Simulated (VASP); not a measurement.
# ZnS (F-43m) in VASP: vibrations by perturbation theory with LDA

Aim: the vibrations by perturbation theory of ZnS with LDA.

Program: VASP 6.6.1. These are calculated values, not measurements. Logs are shortened: lines on timing, memory, paths and dates and some standing lists are left out, and cuts for length are marked.

### Step 1. The cell of the first run

It takes space group F-43m (No. 216, cubic). Conventional cell: a = 5.296 Å, b = 5.296 Å, c = 5.296 Å, α = 90.00°, β = 90.00°, γ = 90.00°. Within 3.0 Å of Zn (site symmetry -43m) lie 4 S at 2.29 Å. Within 3.0 Å of S (site symmetry -43m) lie 4 Zn at 2.29 Å.

### Step 2. Vibrations by perturbation theory, LDA

Input file INCAR:

```
PREC = Accurate ; ENCUT = 500
EDIFF = 1E-8 ; ISMEAR = 0
SIGMA = 0.01 ; LREAL = F
LASPH = T ; NELM = 120
ALGO = Normal ; ISIF = 2
LWAVE = F ; LCHARG = T
GGA = CA ; IBRION = 8
NSW = 1 ; GGA_COMPAT = F
```

Input file KPOINTS:

```
regular mesh
0
Gamma
  8 8 8
```

Input file POSCAR:

```
ZnS
1.0
    0.0000000000      2.6482108251      2.6482108251
    2.6482108251      0.0000000000      2.6482108251
    2.6482108251      2.6482108251      0.0000000000
Zn S
1 1
Direct
    0.0000000000      0.0000000000      0.0000000000
    0.7500000000      0.7500000000      0.7500000000
```

Potentials or basis: VASP PAW LDA potentials, release 64 (Zn, S).

Launch:

```bash
cat potpaw_LDA.64/Zn/POTCAR potpaw_LDA.64/S/POTCAR > POTCAR
mpirun -np 1 vasp_std > vasp.out
```

OUTCAR:

```text
PREC = Accurate
   ENCUT = 500
   EDIFF = 1E-8
   ISMEAR = 0
   LREAL = F
   LASPH = T
   NELM = 120
   ISIF = 2
   GGA = CA
   IBRION = 8
   NSW = 1

 ion  position               nearest neighbor table
   1  0.000  0.000  0.000-   2 2.29   2 2.29   2 2.29   2 2.29
   2  0.750  0.750  0.750-   1 2.29   1 2.29   1 2.29   1 2.29

  LATTYP: Found a face centered cubic cell.
 ALAT       =     5.2964216502

  Lattice vectors:

 A1 = (   0.0000000000,   2.6482108251,   2.6482108251)
 A2 = (   2.6482108251,   0.0000000000,   2.6482108251)
 A3 = (   2.6482108251,   2.6482108251,   0.0000000000)

Analysis of symmetry for initial positions (statically):
=====================================================================
 Subroutine PRICEL returns:
 Original cell was already a primitive cell.

 Routine SETGRP: Setting up the symmetry group for a
 face centered cubic supercell.

 Subroutine GETGRP returns: Found 24 space group operations
 (whereof 24 operations were pure point group operations)
 out of a pool of 48 trial point group operations.

The static configuration has the point symmetry T_d .

Analysis of symmetry for dynamics (positions and initial velocities):
=====================================================================
 Subroutine PRICEL returns:
 Original cell was already a primitive cell.

 Routine SETGRP: Setting up the symmetry group for a
 face centered cubic supercell.

 Subroutine GETGRP returns: Found 24 space group operations
 (whereof 24 operations were pure point group operations)
 out of a pool of 48 trial point group operations.

The dynamic configuration has the point symmetry T_d .

 Subroutine INISYM returns: Found 24 space group operations
 (whereof 24 operations are pure point group operations),
 and found     1 'primitive' translations

----------------------------------------------------------------------------------------

                                     Primitive cell

  volume of cell :      37.1439

  direct lattice vectors                    reciprocal lattice vectors
     0.000000000  2.648210825  2.648210825    -0.188806720  0.188806720  0.188806720
     2.648210825  0.000000000  2.648210825     0.188806720 -0.188806720  0.188806720
     2.648210825  2.648210825  0.000000000     0.188806720  0.188806720 -0.188806720

  length of vectors
     3.745135665  3.745135665  3.745135665     0.327022832  0.327022832  0.327022832

  position of ions in fractional coordinates (direct lattice)
     0.000000000  0.000000000  0.000000000
     0.750000000  0.750000000  0.750000000

  ion indices of the primitive-cell ions
   primitive index   ion index
                 1           1
                 2           2

----------------------------------------------------------------------------------------

 KPOINTS: regular mesh

Automatic generation of k-mesh.
 Grid dimensions read from file:
 generate k-points for:    8    8    8

 Generating k-lattice:

  Cartesian coordinates                     Fractional coordinates (reciprocal lattice)
    -0.023600840  0.023600840  0.023600840     0.125000000  0.000000000  0.000000000
     0.023600840 -0.023600840  0.023600840     0.000000000  0.125000000  0.000000000
     0.023600840  0.023600840 -0.023600840     0.000000000  0.000000000  0.125000000

  Length of vectors
     0.040877854  0.040877854  0.040877854

  Shift w.r.t. Gamma in fractional coordinates (k-lattice)
     0.000000000  0.000000000  0.000000000

 Subroutine IBZKPT returns following result:
 ===========================================

 Found     29 irreducible k-points:

 Following reciprocal coordinates:
[... 82 lines left out ...]
--------------------------------------- Ionic step        1  -------------------------------------------

 number of electron      18.0000014 magnetization

 Free energy of the ion-electron system (eV)
  ---------------------------------------------------
  ext. energy  EPLUGINS =         0.00000000
  ---------------------------------------------------
  free energy    TOTEN  =        -8.20737635 eV

  energy without entropy =       -8.20737635  energy(sigma->0) =       -8.20737635

 E-fermi :   2.6191     XC(G=0): -10.3173

 val. band max:        2.5158126582   @ k =   0.0000   0.0000   0.0000
 cond. band min:       4.6768903683   @ k =   0.0000   0.0000   0.0000
 fundamental gap:      2.1610777101
 Fermi energy:         2.6190512796

 k-point     1 :       0.0000    0.0000    0.0000
  band No.  band energies     occupation
      1     -11.0334      2.00000
      2      -4.2420      2.00000
      3      -4.2420      2.00000
      4      -4.2420      2.00000
      5      -3.6886      2.00000
      6      -3.6886      2.00000
      7       2.5158      2.00000
      8       2.5158      2.00000
      9       2.5158      2.00000
     10       4.6769      0.00000
     11       8.7243      0.00000
     12       8.7243      0.00000
     13       8.7243      0.00000
[... 354 lines left out ...]
  band No.  band energies     occupation
      1      -9.7887      2.00000
      2      -4.1093      2.00000
      3      -4.0400      2.00000
      4      -3.7624      2.00000
      5      -3.6752      2.00000
      6      -3.3763      2.00000
      7      -2.8002      2.00000
      8      -0.0864      2.00000
      9       0.8764      2.00000
     10       7.4051      0.00000
     11       8.2381      0.00000
     12      10.3508      0.00000
     13      11.5459      0.00000

 [... further k-points ...]

------------------------ aborting loop because EDIFF is reached ----------------------------------------

  FORCE on cell =-STRESS in cart. coord.  units (eV):
  Direction    XX          YY          ZZ          XY          YZ          ZX
  --------------------------------------------------------------------------------------
  -------------------------------------------------------------------------------------
  Total        0.0621518      0.0621518      0.0621518      0.0000000      0.0000000      0.0000000
  in kB        2.6808744      2.6808744      2.6808744      0.0000000      0.0000000      0.0000000
  external PRESSURE =       2.6808744 kB  Pullay stress =       0.0000000 kB

 VOLUME and BASIS-vectors are now :
 -----------------------------------------------------------------------------
  energy-cutoff  :      500.00
  volume of cell :       37.14
      direct lattice vectors                 reciprocal lattice vectors
     0.000000000  2.648210825  2.648210825    -0.188806720  0.188806720  0.188806720
     2.648210825  0.000000000  2.648210825     0.188806720 -0.188806720  0.188806720
     2.648210825  2.648210825  0.000000000     0.188806720  0.188806720 -0.188806720

 POSITION                                       TOTAL-FORCE (eV/Angst)
 -----------------------------------------------------------------------------------
      0.00000      0.00000      0.00000        -0.000000     -0.000000     -0.000000
      3.97232      3.97232      3.97232         0.000000      0.000000      0.000000
 -----------------------------------------------------------------------------------
    total drift:                               -0.000001     -0.000001     -0.000001

  FREE ENERGIE OF THE ION-ELECTRON SYSTEM (eV)
  ---------------------------------------------------
  free  energy   TOTEN  =        -8.2073763546 eV

  energy  without entropy=       -8.2073763546  energy(sigma->0) =       -8.20737635

[... ionic steps 2 to 3 ...]

--------------------------------------- Ionic step        4  -------------------------------------------

------------------------ aborting loop because EDIFF is reached ----------------------------------------

[... ionic steps 5 to 6 ...]

--------------------------------------- Ionic step        7  -------------------------------------------

 Free energy of the ion-electron system (eV)
  ---------------------------------------------------
  ---------------------------------------------------
  free energy    TOTEN  =        -0.10377508 eV

  energy without entropy =       -0.10377508

------------------------ aborting loop because EDIFF is reached ----------------------------------------

 INTERNAL STRAIN TENSOR  FOR ION    2  DIRECTION 1   (eV/Angst):
 -----------------------------------------------------------------------------
    -0.01622  0.00000  0.00000
     0.00000  0.01613  6.64083
     0.00000  6.64083  0.01613

 INTERNAL STRAIN TENSOR FOR ION    2 for displacements in x,y,z  (eV/Angst):
          X           Y           Z          XY          YZ          ZX
  --------------------------------------------------------------------------------
  x     0.00000     0.00000     0.00000     0.00000     6.64083     0.00000
  y     0.00000     0.00000     0.00000     0.00000     0.00000     6.64083
  z     0.00000     0.00000     0.00000     6.64083     0.00000     0.00000

 SECOND DERIVATIVES (NOT SYMMETRIZED)
 ------------------------------------
               1X          1Y          1Z          2X          2Y          2Z
  1X    -6.848087    0.000000    0.000000    6.848087    0.000000    0.000000
  1Y     0.000000   -6.848087    0.000000    0.000000    6.848087    0.000000
  1Z     0.000000    0.000000   -6.848087    0.000000    0.000000    6.848087
  2X     6.766728    0.000000    0.000000   -6.766728    0.000000    0.000000
  2Y     0.000000    6.766728    0.000000    0.000000   -6.766728    0.000000
  2Z     0.000000    0.000000    6.766728    0.000000    0.000000   -6.766728

 Eigenvectors and eigenvalues of the dynamical matrix
 ----------------------------------------------------

   1 f  =    8.784669 THz    55.195702 2PiTHz  293.025008 cm-1    36.330454 meV
             X         Y         Z           dx          dy          dz
      0.000000  0.000000  0.000000     0.000000    0.575914    0.000000
      3.972316  3.972316  3.972316     0.000000   -0.817510    0.000000
[... 21 lines left out ...]
   6 f/i=    0.024716 THz     0.155293 2PiTHz    0.824426 cm-1     0.102216 meV
             X         Y         Z           dx          dy          dz
      0.000000  0.000000  0.000000     0.000000    0.000000    0.817510
      3.972316  3.972316  3.972316     0.000000    0.000000    0.575914

--------------------------------------------------------------------------------------------------------

 ELASTIC MODULI CONTR FROM IONIC RELAXATION (kBar)
 Direction    XX          YY          ZZ          XY          YZ          ZX
 --------------------------------------------------------------------------------
 XX          -0.0000     -0.0000     -0.0000     -0.0000      0.0000     -0.0000
 YY          -0.0000     -0.0000     -0.0000     -0.0000     -0.0000      0.0000
 ZZ          -0.0000     -0.0000     -0.0000      0.0000     -0.0000     -0.0000
 XY          -0.0000     -0.0000      0.0000   -278.9641      0.0000      0.0000
 YZ           0.0000     -0.0000     -0.0000      0.0000   -278.9641      0.0000
 ZX          -0.0000      0.0000     -0.0000      0.0000      0.0000   -278.9641
 --------------------------------------------------------------------------------
```

It took 2.3 min on 1 thread of Intel Xeon 8481C, shared host; peak memory 0.24 GiB.

What came out:

| Quantity | Value |
| --- | --- |
| Highest phonon frequency at Γ, LO-TO splitting left out | 293 cm⁻¹ |

Phonon frequencies in cm⁻¹ (negative: imaginary):
```
              q point           frequencies
(0.000, 0.000, 0.000)  -1 -1 -1 293 293 293
```
